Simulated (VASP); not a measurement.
# ZrB2 (P6/mmm) in VASP: notebook

ZrB2 is run at these levels: PBEsol+D3(BJ), PBE+D4; tasks: single point.

Program: VASP 6.6.1. These are calculated values, not measurements. Logs are shortened: lines on timing, memory, paths and dates and some standing lists are left out, and cuts for length are marked.

## Step 1: The cell of the first run

It takes space group P6/mmm (No. 191, hexagonal). Conventional cell: a = 3.111 Å, b = 3.111 Å, c = 3.438 Å, α = 90.00°, β = 90.00°, γ = 120.00°. Within 3.3 Å of Zr (site symmetry 6/mmm) lie 12 B at 2.49 Å and 6 Zr at 3.11 Å. B (site symmetry -6m2) has 3 B at 1.80 Å within 2.4 Å.

## Step 2: Single point, PBEsol+D3(BJ)

Input file INCAR:

```
  ALGO = Normal
  EDIFF = 1E-6
  ENCUT = 520
  GGA = PS
  ISIF = 2
  ISMEAR = 0
  IVDW = 12
  LASPH = T
  LCHARG = F
  LREAL = F
  LWAVE = F
  NBANDS = 16
  NELM = 80
  PREC = Accurate
  SIGMA = 0.05
```

Input file KPOINTS:

```
k-points
0
Gamma
  8 8 8
```

Input file POSCAR:

```
ZrB2
1.0
    3.1111000371      0.0000000000      0.0000000000
   -1.5555500186      2.6942916659      0.0000000000
    0.0000000000      0.0000000000      3.4379192659
Zr B
1 2
Direct
    0.0000000000      0.0000000000      0.0000000000
    0.3333333333      0.6666666667      0.5000000000
    0.6666666667      0.3333333333      0.5000000000
```

Potentials or basis: VASP PAW PBE potentials, release 64 (Zr_sv, B).

The run is started by

```
> cat potpaw_PBE.64/Zr_sv/POTCAR potpaw_PBE.64/B/POTCAR > POTCAR
> mpirun -np 1 vasp_std > vasp.out
```

OUTCAR:

```text
EDIFF = 1E-6
   ENCUT = 520
   GGA = PS
   ISIF = 2
   ISMEAR = 0
   IVDW = 12
   LASPH = T
   LREAL = F
   NELM = 80
   PREC = Accurate
 IVDW          = 12

 ion  position               nearest neighbor table
   1  0.000  0.000  0.000-   2 2.49   3 2.49   2 2.49   3 2.49   3 2.49   3 2.49   2 2.49   2 2.49
                             3 2.49   3 2.49   2 2.49   2 2.49
   2  0.333  0.667  0.500-   3 1.80   3 1.80   3 1.80   1 2.49   1 2.49   1 2.49   1 2.49   1 2.49
                             1 2.49
   3  0.667  0.333  0.500-   2 1.80   2 1.80   2 1.80   1 2.49   1 2.49   1 2.49   1 2.49   1 2.49
                             1 2.49

  LATTYP: Found a hexagonal cell.
 ALAT       =     3.1111000371
 C/A-ratio  =     1.1050494118

  Lattice vectors:

 A1 = (   3.1111000371,   0.0000000000,   0.0000000000)
 A2 = (  -1.5555500186,   2.6942916659,   0.0000000000)
 A3 = (   0.0000000000,   0.0000000000,   3.4379192659)

Analysis of symmetry for initial positions (statically):
=====================================================================
 Subroutine PRICEL returns:
 Original cell was already a primitive cell.

 Routine SETGRP: Setting up the symmetry group for a
 hexagonal supercell.

 Subroutine GETGRP returns: Found 24 space group operations
 (whereof 24 operations were pure point group operations)
 out of a pool of 24 trial point group operations.

The static configuration has the point symmetry D_6h.

Analysis of symmetry for dynamics (positions and initial velocities):
=====================================================================
 Subroutine PRICEL returns:
 Original cell was already a primitive cell.

 Routine SETGRP: Setting up the symmetry group for a
 hexagonal supercell.

 Subroutine GETGRP returns: Found 24 space group operations
 (whereof 24 operations were pure point group operations)
 out of a pool of 24 trial point group operations.

The dynamic configuration has the point symmetry D_6h.

 Subroutine INISYM returns: Found 24 space group operations
 (whereof 24 operations are pure point group operations),
 and found     1 'primitive' translations

----------------------------------------------------------------------------------------

                                     Primitive cell

  volume of cell :      28.8174

  direct lattice vectors                    reciprocal lattice vectors
     3.111100037  0.000000000  0.000000000     0.321429716  0.185577533  0.000000000
    -1.555550019  2.694291666  0.000000000     0.000000000  0.371155066  0.000000000
     0.000000000  0.000000000  3.437919266     0.000000000  0.000000000  0.290873614

  length of vectors
     3.111100037  3.111100037  3.437919266     0.371155066  0.371155066  0.290873614

  position of ions in fractional coordinates (direct lattice)
     0.000000000  0.000000000  0.000000000
     0.333333333  0.666666667  0.500000000
     0.666666667  0.333333333  0.500000000

  ion indices of the primitive-cell ions
   primitive index   ion index
                 1           1
                 2           2
                 3           3

----------------------------------------------------------------------------------------

 KPOINTS: k-points

Automatic generation of k-mesh.
 Grid dimensions read from file:
 generate k-points for:    8    8    8

 Generating k-lattice:

  Cartesian coordinates                     Fractional coordinates (reciprocal lattice)
     0.040178714  0.023197192  0.000000000     0.125000000 -0.000000000  0.000000000
     0.000000000  0.046394383  0.000000000     0.000000000  0.125000000  0.000000000
     0.000000000  0.000000000  0.036359202     0.000000000  0.000000000  0.125000000

  Length of vectors
     0.046394383  0.046394383  0.036359202

  Shift w.r.t. Gamma in fractional coordinates (k-lattice)
     0.000000000  0.000000000  0.000000000

 Subroutine IBZKPT returns following result:
 ===========================================

 Found     50 irreducible k-points:

 Following reciprocal coordinates:
            Coordinates               Weight
  0.000000  0.000000  0.000000      1.000000
  0.125000  0.000000  0.000000      6.000000
  0.250000  0.000000  0.000000      6.000000
  0.375000  0.000000  0.000000      6.000000
  0.500000  0.000000  0.000000      3.000000
  0.125000  0.125000  0.000000      6.000000
[... 16 lines left out ...]
  0.250000  0.000000  0.250000     12.000000
  0.375000  0.000000  0.250000     12.000000
 [... further k-points ...]
   k-points           NKPTS =     50   k-points in BZ     NKDIM =     50   number of bands    NBANDS=     16
   number of dos      NEDOS =    301   number of ions     NIONS =      3
   total plane-waves  NPLWV =  16128
   dimension x,y,z NGX =    24 NGY =   24 NGZ =   28
   dimension x,y,z NGXF=    48 NGYF=   48 NGZF=   56
   ions per type =               1   2
   NGX,Y,Z   is equivalent  to a cutoff of  12.82, 12.82, 13.54 a.u.
   NGXF,Y,Z  is equivalent  to a cutoff of  25.65, 25.65, 27.08 a.u.
 SYSTEM =  unknown system
   PREC   = accura    normal or accurate (medium, high low for compatibility)
   ISTART =      0    job   : 0-new  1-cont  2-samecut
   ICHARG =      2    charge: 1-file 2-atom 10-const
   ISPIN  =      1    spin polarized calculation?
   LNONCOLLINEAR =      F non collinear calculations
   LSORBIT =      F    spin-orbit coupling
   LASPH  =      T    aspherical Exc in radial PAW
   ENCUT  =  520.0 eV  38.22 Ry    6.18 a.u.   5.78  5.78  6.39*2*pi/ulx,y,z
   NELM   =     80;   NELMIN=  2; NELMDL= -5     # of ELM steps
   EDIFF  = 0.1E-05   stopping-criterion for ELM
   LREAL  =      F    real-space projection
   EDIFFG = 0.1E-04   stopping-criterion for IOM
   NSW    =      0    number of steps for IOM
   IBRION =     -1    ionic relax: 0-MD 1-quasi-New 2-CG
   NFREE  =      0    steps in history (QN), initial steepest desc. (CG)
   ISIF   =      2    stress and relaxation
   ISYM   =      2    0-nonsym 1-usesym 2-fastsym
   POTIM  = 0.5000    time-step for ionic-motion
   TEBEG  =    0.0;   TEEND  =   0.0 temperature during run
   PSTRESS=    0.0 pullay stress
   NELECT =      18.0000    total number of electrons
   NUPDOWN=      -1.0000    fix difference up-down
   EMIN   =  10.00;   EMAX   =-10.00  energy-range for DOS
   EFERMI =   0.00;   METHOD = LEGACY
   ISMEAR =     0;   SIGMA  =   0.05  broadening in eV -4-tet -1-fermi 0-gaus
   EFERMI_NEDOS =   21; number of points for ismear=-14 and -15
   IALGO  =     38    algorithm
   IMIX   =      4    mixing-type and parameters
     AMIX     =   0.40;   BMIX     =  1.00
     AMIX_MAG =   1.60;   BMIX_MAG =  1.00
  volume/ion in A,a.u.               =       9.61        64.82
  Fermi-wavevector in a.u.,A,eV,Ry     =   1.399418  2.644517 26.645267  1.958372
  Thomas-Fermi vector in A             =   2.522480
   LORBIT       =      0    0 simple, 1 ext, 2 COOP (PROOUT), +10 PAW based schemes
   GGA     = PS    functional components
   LHFCALC =     F    Hartree Fock is set to
   AEXX    =    0.0000 exact exchange contribution
   IVDW    =    12    specifies the selected vdW correction
   LEPSILON=     F    determine dielectric tensor
   LRPA    =     F    only Hartree local field effects (RPA)
 non-spin polarized calculation
 Gauss-broadening in eV      SIGMA  =   0.05
  energy-cutoff  :      520.00
  volume of cell :       28.82
 maximum number of plane-waves:       786
 NGX is ok and might be reduce to    24
   NGX = 11   NGY = 11   NGZ = 13

 number of electron      18.0000000 magnetization

 Free energy of the ion-electron system (eV)
  ---------------------------------------------------
  ext. energy  EPLUGINS =         0.00000000
  ---------------------------------------------------
  free energy    TOTEN  =       -26.34089271 eV

  energy without entropy =      -26.34024465  energy(sigma->0) =      -26.34056868

 E-fermi :  11.0826     XC(G=0): -12.8449

 val. band max:       10.9577590346   @ k =   0.1250   0.0000   0.3750
 cond. band min:      11.0899799502   @ k =   0.1250   0.1250   0.2500
 fundamental gap:      0.1322209156
 Fermi energy:        11.0825590207

 k-point     1 :       0.0000    0.0000    0.0000
  band No.  band energies     occupation
      1     -37.1190      2.00000
      2     -15.3872      2.00000
      3     -14.7264      2.00000
      4     -14.7264      2.00000
      5      -1.8233      2.00000
      6       8.3427      2.00000
[... 8 lines left out ...]
     15      16.5007      0.00000
     16      16.5007      0.00000

 k-point     2 :       0.1250    0.0000    0.0000
  band No.  band energies     occupation
      1     -37.0973      2.00000
      2     -15.3556      2.00000
      3     -14.9098      2.00000
      4     -14.7658      2.00000
      5      -1.4931      2.00000
      6       7.5089      2.00000
[... 8 lines left out ...]
     15      17.7123      0.00000
     16      18.3252      0.00000

 k-point     3 :       0.2500    0.0000    0.0000
  band No.  band energies     occupation
      1     -37.0443      2.00000
      2     -15.3308      2.00000
      3     -15.2781      2.00000
      4     -14.8596      2.00000
      5      -0.5948      2.00000
      6       5.8402      2.00000
[... 8 lines left out ...]
     15      18.8222      0.00000
     16      20.4864      0.00000

 k-point     4 :       0.3750    0.0000    0.0000
  band No.  band energies     occupation
      1     -36.9906      2.00000
      2     -15.7256      2.00000
      3     -15.1993      2.00000
      4     -14.9514      2.00000
      5       0.6900      2.00000
      6       4.0737      2.00000
[... 8 lines left out ...]
     15      20.7901      0.00000
     16      21.2989      0.00000

 k-point     5 :       0.5000    0.0000    0.0000
  band No.  band energies     occupation
      1     -36.9681      2.00000
      2     -15.8826      2.00000
      3     -15.1663      2.00000
      4     -14.9888      2.00000
      5       1.9160      2.00000
      6       2.6922      2.00000
[... 8 lines left out ...]
     15      19.6247      0.00000
     16      22.0197      0.00000

 k-point     6 :       0.1250    0.1250    0.0000
  band No.  band energies     occupation
      1     -37.0599      2.00000
      2     -15.3010      2.00000
      3     -15.1903      2.00000
      4     -14.8539      2.00000
      5      -0.8779      2.00000
      6       6.4497      2.00000
[... 8 lines left out ...]
     15      18.5260      0.00000
     16      19.2797      0.00000
[... 267 lines left out ...]
 k-point    21 :       0.0000    0.0000    0.2500
  band No.  band energies     occupation
      1     -37.1046      2.00000
      2     -15.6438      2.00000
      3     -14.7082      2.00000
      4     -14.7082      2.00000
      5      -0.8510      2.00000
      6       5.9147      2.00000
[... 8 lines left out ...]
     15      19.2599      0.00000
     16      20.3227      0.00000

 k-point    22 :       0.1250    0.0000    0.2500
  band No.  band energies     occupation
      1     -37.0830      2.00000
      2     -15.6056      2.00000
      3     -14.8862      2.00000
      4     -14.7463      2.00000
      5      -0.6058      2.00000
      6       6.1229      2.00000
[... 8 lines left out ...]
     15      18.8536      0.00000
     16      20.1470      0.00000

 k-point    23 :       0.2500    0.0000    0.2500
  band No.  band energies     occupation
      1     -37.0304      2.00000
      2     -15.5131      2.00000
      3     -15.2946      2.00000
      4     -14.8369      2.00000
      5       0.0388      2.00000
      6       5.5534      2.00000
[... 8 lines left out ...]
     15      19.8307      0.00000
     16      21.1816      0.00000

 k-point    24 :       0.3750    0.0000    0.2500
  band No.  band energies     occupation
      1     -36.9771      2.00000
      2     -15.6852      2.00000
      3     -15.4123      2.00000
      4     -14.9256      2.00000
      5       0.9280      2.00000
      6       3.8750      2.00000
[... 8 lines left out ...]
     15      20.0698      0.00000
     16      23.2949      0.00000

 [... further k-points ...]

------------------------ aborting loop because EDIFF is reached ----------------------------------------

 Edisp (eV)   -1.16822

 E8    (eV) :    -0.7832

  FORCE on cell =-STRESS in cart. coord.  units (eV):
  Direction    XX          YY          ZZ          XY          YZ          ZX
  --------------------------------------------------------------------------------------
  -------------------------------------------------------------------------------------
  Total       1.20254     1.20254     1.27644    -0.00000     0.00000    -0.00000
  in kB      66.85852    66.85852    70.96719    -0.00000     0.00000    -0.00000
  external pressure =       68.23 kB  Pullay stress =        0.00 kB

 VOLUME and BASIS-vectors are now :
 -----------------------------------------------------------------------------
  energy-cutoff  :      520.00
  volume of cell :       28.82
      direct lattice vectors                 reciprocal lattice vectors
     3.111100037  0.000000000  0.000000000     0.321429716  0.185577533  0.000000000
    -1.555550019  2.694291666  0.000000000     0.000000000  0.371155066  0.000000000
     0.000000000  0.000000000  3.437919266     0.000000000  0.000000000  0.290873614

 POSITION                                       TOTAL-FORCE (eV/Angst)
 -----------------------------------------------------------------------------------
      0.00000      0.00000      0.00000        -0.000000      0.000000      0.000000
     -0.00000      1.79619      1.71896        -0.000000      0.000000     -0.000000
      1.55555      0.89810      1.71896         0.000000     -0.000000      0.000000
 -----------------------------------------------------------------------------------
    total drift:                               -0.000000      0.000000      0.000000

  FREE ENERGIE OF THE ION-ELECTRON SYSTEM (eV)
  ---------------------------------------------------
  free  energy   TOTEN  =       -27.5091164751 eV

  energy  without entropy=      -27.5084684178  energy(sigma->0) =      -27.50879245
```

Run time: 14 s. Hardware: 1 thread of AMD EPYC 9R45 (Zen 5), shared host; peak memory 0.13 GiB.

Results:

| Quantity | Value |
| --- | --- |
| Free energy | -27.5091 eV |
| Pressure | 6.8 GPa |
| Band gap on the k mesh | zero (band 9 reaches 11.68 eV, above the bottom of band 10 at 11.09 eV) |
| Dispersion energy per atom | -0.389 eV |

Caveat: the PAW data sets were made with another functional, which shifts forces and pressure a little; pairwise dispersion overbinds metals, which lowers pressure and volume.

## Step 3: Single point, PBEsol+D3(BJ)

This run uses another cell than the first one, of 9.83 Å³/atom, 1.023 times its volume.

Input file INCAR:

```
SYSTEM = ZrB2
  PREC = Accurate
  ENCUT = 520
  EDIFF = 1E-6
  ISMEAR = 0
  SIGMA = 0.05
  LREAL = .FALSE.
  LASPH = .TRUE.
  NELM = 100
  ALGO = Normal
  ISIF = 2
  LWAVE = .FALSE.
  LCHARG = .TRUE.
  GGA = PS
  IVDW = 12
  LELF = .TRUE.
  LVHAR = .TRUE.
  NBANDS = 16
```

Input file KPOINTS:

```
regular mesh
0
G
  8 8 8
  0 0 0
```

Input file POSCAR:

```
ZrB2
1.0
    3.1329988809      0.0000000000      0.0000000000
   -1.5664994404      2.7132566209      0.0000000000
    0.0000000000      0.0000000000      3.4695485963
Zr B
1 2
Direct
    0.0000000000      0.0000000000      0.0000000000
    0.3333333333      0.6666666667      0.5000000000
    0.6666666667      0.3333333333      0.5000000000
```

Potentials or basis: VASP PAW PBE potentials, release 64 (Zr_sv, B).

The run is started by

```
> cat potpaw_PBE.64/Zr_sv/POTCAR potpaw_PBE.64/B/POTCAR > POTCAR
> mpirun -np 1 vasp_std > vasp.out
```

Run time: 14 s. Hardware: 1 thread of AMD EPYC 9R45 (Zen 5), shared host; peak memory 0.14 GiB.

The run converged. Its results:

```
Free energy                : -27.5248 eV
Pressure                   : 0.4 GPa
Band gap on the k mesh     : zero (band 9 reaches 11.42 eV, above the bottom of band 10 at 10.83 eV)
Dispersion energy per atom : -0.380 eV
```

Levels at points of the mesh, in eV from the Fermi level:
```tsv
k point	band 6	band 7	band 8	band 9	band 10	band 11	band 12	band 13
(0.00, 0.00, 0.00)	-2.68	-2.68	-2.62	-2.17	3.66	3.66	4.54	4.54
(0.50, 0.00, 0.00)	-8.39	-3.93	-3.02	-2.76	2.43	2.50	5.26	5.39
(0.00, 0.00, 0.50)	-7.00	-0.91	-0.91	0.34	0.34	0.88	0.88	2.11
(0.50, 0.00, 0.50)	-6.91	-4.72	-4.21	-1.82	4.10	4.35	5.68	6.82
```

Caveat: the PAW data sets were made with another functional, which shifts forces and pressure a little; pairwise dispersion overbinds metals, which lowers pressure and volume.

(Part 1 of 2 ends here.)
